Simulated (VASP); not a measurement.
# Li3Mn2Co2P4O16 (a cell with a defect) in VASP: single point with PBEsol

Aim: the single point of Li3Mn2Co2P4O16 (a cell with a defect) with PBEsol.

Program: VASP 6.6.1. These are calculated values, not measurements. Logs are shortened: lines on timing, memory, paths and dates and some standing lists are left out, and cuts for length are marked.

## 1. The cell of the first run

The cell holds a defect, 27 atoms: a = 4.777 Å, b = 6.085 Å, c = 10.442 Å, α = 90.13°, β = 90.00°, γ = 90.06°.

## 2. Single point, PBEsol, collinear spin, ferromagnetic start

Contents of INCAR:

```
SYSTEM = Li3Mn2Co2P4O16
ALGO = Normal
EDIFF = 1E-6
ENCUT = 650
GGA = PS
GGA_COMPAT = .FALSE.
ISIF = 2
ISMEAR = -1
ISPIN = 2
LASPH = .TRUE.
LCHARG = .FALSE.
LMAXMIX = 4
LORBIT = 11
LREAL = .FALSE.
LWAVE = .FALSE.
MAGMOM = 0 0 0 3.5 3.5 1.8 1.8 0 0 0 0 0 0 0 0 0 0 0 0 0 0 0 0 0 0 0 0
NBANDS = 108
NELM = 200
PREC = Accurate
SIGMA = 0.05
```

Contents of KPOINTS:

```
k-points
0
G
  2 2 1
  0 0 0
```

Contents of POSCAR:

```
Li3Mn2Co2P4O16
1.0
    4.7766070000      0.0000000000      0.0000000000
   -0.0063170000      6.0852070000      0.0000000000
   -0.0001470000     -0.0230160000     10.4417220000
Li Mn Co P O
3 2 2 4 16
Direct
   -0.0492959304      0.4955556004      0.0155721441
    0.4804993831      1.0109083613      0.4816925791
    0.4553105807      0.5012879359      0.4970827609
    0.5010188289      0.2298646384      0.8026549644
    0.5213957252      0.7392668814      0.2212374549
    0.9881836575      0.7532250155      0.7268915989
    0.0104742675      0.2519044766      0.2733265643
    0.5801905285      0.2578092903      0.0922357443
    0.4307538136      0.7612272489      0.9048220207
    0.0809302325      0.7619307288      0.3999914957
    0.9135846918      0.2452832449      0.5821740897
    0.2690222258      0.7136535295      0.0360381171
    0.7322576371      0.2795306117      0.9602726447
    0.2564893037      0.2110964119      0.1027704051
    0.7544582681      0.7628674757      0.8953120951
    0.7497035454      0.7094739621      0.3908550716
    0.2399507196      0.2477553269      0.5797032329
    0.8072313271      0.2314662557      0.4396975901
    0.1639889065      0.7329717188      0.5467776292
    0.7238225239      0.0614610688      0.1869710762
    0.7536078918      0.4690166671      0.1765513389
    0.2495137035      0.5870001462      0.8219238168
    0.3021812405      0.9778340867      0.8438837962
    0.2120629736      0.5529045360      0.3318801248
    0.2124713762      0.9722180046      0.3453166058
    0.7639872115      0.0584464605      0.6629653615
    0.7677017415      0.4614757793      0.6419726555
```

Potentials or basis: VASP PAW PBE potentials, release 64 (Li_sv, Mn_pv, Co, P, O).

On the command line:

```sh
cat potpaw_PBE.64/Li_sv/POTCAR potpaw_PBE.64/Mn_pv/POTCAR potpaw_PBE.64/Co/POTCAR potpaw_PBE.64/P/POTCAR potpaw_PBE.64/O/POTCAR > POTCAR
mpirun -np 1 vasp_std > vasp.out
```

OUTCAR:

```text
SYSTEM = Li3Mn2Co2P4O16
   EDIFF = 1E-6
   ENCUT = 650
   GGA = PS
   ISIF = 2
   ISMEAR = -1
   ISPIN = 2
   LASPH = .TRUE.
   LORBIT = 11
   LREAL = .FALSE.
   NELM = 200
   PREC = Accurate

 ion  position               nearest neighbor table
   1  0.951  0.496  0.016-  13 1.77  21 1.93  12 2.03  15 2.26   8 2.42
   2  0.480  0.011  0.482-  25 1.93  18 2.10  17 2.11  10 2.58  11 2.72
   3  0.455  0.501  0.497-  17 2.05  19 2.05  24 2.10  27 2.14  16 2.19  10 2.60
   4  0.501  0.230  0.803-  23 1.85  13 2.00  26 2.19  22 2.49  27 2.54  11 3.03   8 3.05   9 3.07

   5  0.521  0.739  0.221-  21 2.04  16 2.09  24 2.19  20 2.21  12 2.28  25 2.42  10 2.82
   6  0.988  0.753  0.727-  22 1.89  19 2.06  15 2.08  27 2.24  26 2.25  23 2.37   9 2.81
   7  0.010  0.252  0.273-  18 1.99  20 2.01  21 2.07  25 2.10  14 2.15  24 2.16   8 2.79
   8  0.580  0.258  0.092-  13 1.56  14 1.58  20 1.70  21 1.76   1 2.42   7 2.79   4 3.05
   9  0.431  0.761  0.905-  15 1.55  23 1.59  12 1.60  22 1.62   6 2.81   4 3.07
  10  0.081  0.762  0.400-  25 1.54  24 1.59  19 1.59  16 1.62   2 2.58   3 2.60   5 2.82
  11  0.914  0.245  0.582-  17 1.56  18 1.57  26 1.59  27 1.61   2 2.72   4 3.03
  12  0.269  0.714  0.036-   9 1.60   1 2.03   5 2.28
  13  0.732  0.280  0.960-   8 1.56   1 1.77   4 2.00
  14  0.256  0.211  0.103-   8 1.58   7 2.15
  15  0.754  0.763  0.895-   9 1.55   6 2.08   1 2.26
  16  0.750  0.709  0.391-  10 1.62   5 2.09   3 2.19
  17  0.240  0.248  0.580-  11 1.56   3 2.05   2 2.11
  18  0.807  0.231  0.440-  11 1.57   7 1.99   2 2.10
  19  0.164  0.733  0.547-  10 1.59   3 2.05   6 2.06
  20  0.724  0.061  0.187-   8 1.70   7 2.01   5 2.21
  21  0.754  0.469  0.177-   8 1.76   1 1.93   5 2.04   7 2.07
  22  0.250  0.587  0.822-   9 1.62   6 1.89   4 2.49
  23  0.302  0.978  0.844-   9 1.59   4 1.85   6 2.37
  24  0.212  0.553  0.332-  10 1.59   3 2.10   7 2.16   5 2.19
  25  0.212  0.972  0.345-  10 1.54   2 1.93   7 2.10   5 2.42
  26  0.764  0.058  0.663-  11 1.59   4 2.19   6 2.25
  27  0.768  0.461  0.642-  11 1.61   3 2.14   6 2.24   4 2.54

  LATTYP: Found a triclinic cell.
 ALAT       =     7.7321026194
 B/A-ratio  =     0.6177630116
 C/A-ratio  =     1.3504408673
 COS(alpha) =     0.0000140781
 COS(beta)  =     0.0017434255
 COS(gamma) =     0.6169460281

  Lattice vectors:

 A1 = (   4.7702900000,   6.0852070000,   0.0000000000)
 A2 = (   4.7766070000,   0.0000000000,   0.0000000000)
 A3 = (   0.0001470000,   0.0230160000, -10.4417220000)

Analysis of symmetry for initial positions (statically):
=====================================================================
 Subroutine PRICEL returns:
 Original cell was already a primitive cell.

 Routine SETGRP: Setting up the symmetry group for a
 triclinic supercell.

 Subroutine GETGRP returns: Found  1 space group operations
 (whereof  1 operations were pure point group operations)
 out of a pool of  2 trial point group operations.

[... 203 lines left out ...]
  energy without entropy =     -195.66275464  energy(sigma->0) =     -195.69965208

 E-fermi :   3.9193     XC(G=0): -10.3620

 val. band max:        3.8824395274   @ k =   0.0000   0.0000   0.0000
 cond. band min:       3.9228561778   @ k =   0.5000   0.0000   0.0000
 fundamental gap:      0.0404166505
 Fermi energy:         3.9193243109

 spin component 1

 k-point     1 :       0.0000    0.0000    0.0000
  band No.  band energies     occupation
      1     -46.2229      1.00000
      2     -46.1890      1.00000
      3     -46.1349      1.00000
      4     -46.0358      1.00000
      5     -46.0141      1.00000
      6     -45.9492      1.00000
[... 385 lines left out ...]
     95       8.6534      0.00000
     96       9.0925      0.00000
 Fermi energy:         3.9193243109

 spin component 2

 k-point     1 :       0.0000    0.0000    0.0000
  band No.  band energies     occupation
      1     -41.6754      1.00000
      2     -41.6383      1.00000
      3     -41.5360      1.00000
      4     -41.5278      1.00000
      5     -41.3546      1.00000
      6     -41.3225      1.00000
[... 385 lines left out ...]
     95       8.8430      0.00000
     96       9.3245      0.00000
 [bands above 96 left out]

------------------------ aborting loop because EDIFF is reached ----------------------------------------

  FORCE on cell =-STRESS in cart. coord.  units (eV):
  Direction    XX          YY          ZZ          XY          YZ          ZX
  --------------------------------------------------------------------------------------
  -------------------------------------------------------------------------------------
  Total      -21.8059541    -15.5307218    -18.7372188     -1.9980514      2.9185072      1.7338428
  in kB     -115.1114917    -81.9851566    -98.9119393    -10.5475173     15.4065134      9.1527858
  external PRESSURE =     -98.6695292 kB  Pullay stress =       0.0000000 kB

 VOLUME and BASIS-vectors are now :
 -----------------------------------------------------------------------------
  energy-cutoff  :      650.00
  volume of cell :      303.51
      direct lattice vectors                 reciprocal lattice vectors
     4.776607000  0.000000000  0.000000000     0.209353627  0.000217328  0.000003426
    -0.006317000  6.085207000  0.000000000     0.000000000  0.164332947  0.000362228
    -0.000147000 -0.023016000 10.441722000     0.000000000  0.000000000  0.095769644

 POSITION                                       TOTAL-FORCE (eV/Angst)
 -----------------------------------------------------------------------------------
      4.53801      3.01520      0.16260         1.469502      1.292791     -0.303562
      2.29502      0.05529      5.02970         0.316713      0.329704      0.509047
      2.17160      3.03900      5.19040         0.396127     -0.255808      0.376916
      2.39160      1.38030      8.38110         0.482857      1.556638     -2.253572
      2.48580      4.49350      2.31010         0.077144      0.414590     -0.387014
      4.71530      4.56680      7.59000        -0.423827      0.105651     -0.978090
[... 19 lines left out ...]
      3.64880      0.34040      6.92250         0.790480     -0.444756     -0.138057
      3.66400      2.79340      6.70330         0.650467     -0.982003      0.469112
 -----------------------------------------------------------------------------------
    total drift:                               -0.000149      0.000265      0.000060

  FREE ENERGIE OF THE ION-ELECTRON SYSTEM (eV)
  ---------------------------------------------------
  free  energy   TOTEN  =      -195.7365495123 eV

  energy  without entropy=     -195.6627546449  energy(sigma->0) =     -195.69965208

 total charge

# of ion       s       p       d       tot
------------------------------------------
    1        2.025   0.070   0.000   2.095
    2        2.014   0.049   0.000   2.063
    3        2.014   0.049   0.000   2.063
    4        0.215   6.201   4.923  11.339
    5        0.203   6.182   4.876  11.261
    6        0.282   0.348   7.051   7.681
[... 19 lines left out ...]
   26        1.556   3.519   0.000   5.076
   27        1.556   3.485   0.000   5.041
--------------------------------------------------
tot         35.642  75.112  24.038 134.792

 magnetization (x)

# of ion       s       p       d       tot
------------------------------------------
    1        0.000   0.001   0.000   0.002
    2        0.000   0.000   0.000   0.000
    3        0.000   0.000   0.000   0.001
    4        0.028   0.036   4.222   4.286
    5        0.023   0.026   4.189   4.238
    6        0.016   0.017   2.619   2.652
[... 19 lines left out ...]
   26        0.009   0.057   0.000   0.066
   27        0.007   0.048   0.000   0.055
--------------------------------------------------
tot          0.186   0.665  11.808  12.658
```

OSZICAR:

```text
N       E                     dE             d eps       ncg     rms          rms(c)
DAV:   1     0.227744137481E+04    0.22774E+04   -0.92251E+04  1776   0.196E+03
DAV:   2     0.131836655505E+03   -0.21456E+04   -0.19642E+04  1816   0.525E+02
DAV:   3    -0.200191183082E+03   -0.33203E+03   -0.31863E+03  2012   0.211E+02
[... 45 lines left out ...]
DAV:  49    -0.195736523006E+03   -0.18000E-04   -0.63729E-05  1936   0.335E-02    0.435E-02
DAV:  50    -0.195736537217E+03   -0.14211E-04   -0.36991E-05  1856   0.242E-02    0.306E-02
DAV:  51    -0.195736545654E+03   -0.84369E-05   -0.37072E-05  2312   0.277E-02    0.146E-02
DAV:  52    -0.195736547891E+03   -0.22364E-05   -0.12936E-05  1600   0.156E-02    0.115E-02
DAV:  53    -0.195736548896E+03   -0.10056E-05   -0.32758E-06  1136   0.686E-03    0.981E-03
DAV:  54    -0.195736549512E+03   -0.61594E-06   -0.17719E-06  1048   0.570E-03
   1 F= -.19573655E+03 E0= -.19569965E+03  d E =-.737949E-01  mag=    13.3384
```

Wall time 25 min (1 thread of Intel Xeon Platinum 8488C (Sapphire Rapids), shared host); peak memory 0.8 GiB.

Results:

* Free energy: -195.7365 eV
* Pressure: -9.9 GPa
* Largest force: 5.170 eV/Å
* Band gap on the k mesh: 0.04 eV
* Net moment: 13.34 μB per cell
* Site moments: Li +0.00; Mn +4.29, +4.24; Co +2.65, +0.79; P +0.02, +0.01 (each value once); O +0.03, +0.04, +0.00, +0.05, +0.01, +0.12, +0.07, +0.06 (each value once) μB
* Valence electrons inside the program's atomic spheres: Li 2.10, 2.06 (each value once); Mn 11.34, 11.26; Co 7.68, 7.84; P 2.28, 2.35, 2.36 (each value once); O 5.04, 5.12, 5.02, 5.08, 5.06, 5.09, 5.10, 4.99, 5.00, 5.07 (each value once)

Forces in eV/Å, atoms in the order of the input:
```
Li   1.470  1.293 -0.304
Li   0.317  0.330  0.509
Li   0.396 -0.256  0.377
Mn   0.483  1.557 -2.254
Mn   0.077  0.415 -0.387
Co  -0.424  0.106 -0.978
Co  -0.658  0.040 -0.240
P    0.806 -1.645  3.926
P   -2.713 -0.338  0.120
P   -3.277 -3.148  2.465
P    0.271  1.812  0.010
O    3.075  0.577  0.488
O   -1.898 -0.697  0.789
O    2.220  1.738 -0.284
O   -1.800 -0.572  0.229
O    1.428  2.177 -0.286
O   -1.202 -0.298  0.795
O   -0.611 -0.311  0.336
O    0.244  1.120 -1.521
O   -0.654  1.368 -1.498
O   -1.674 -2.074 -1.392
O    1.865 -1.066 -0.203
O   -0.060 -1.008  0.401
O    0.872  0.360 -0.582
O    0.006 -0.052 -0.847
O    0.790 -0.445 -0.138
O    0.650 -0.982  0.469
```

Stress tensor (GPa, compression positive):
```
-11.51  -1.05   0.92
 -1.05  -8.20   1.54
  0.92   1.54  -9.89
```

Caveat: the k points lie up to 0.66 Å⁻¹ apart; the PAW data sets were made with another functional, which shifts forces and pressure a little; only a ferromagnetic start was run, and an antiferromagnetic order may lie lower in energy.
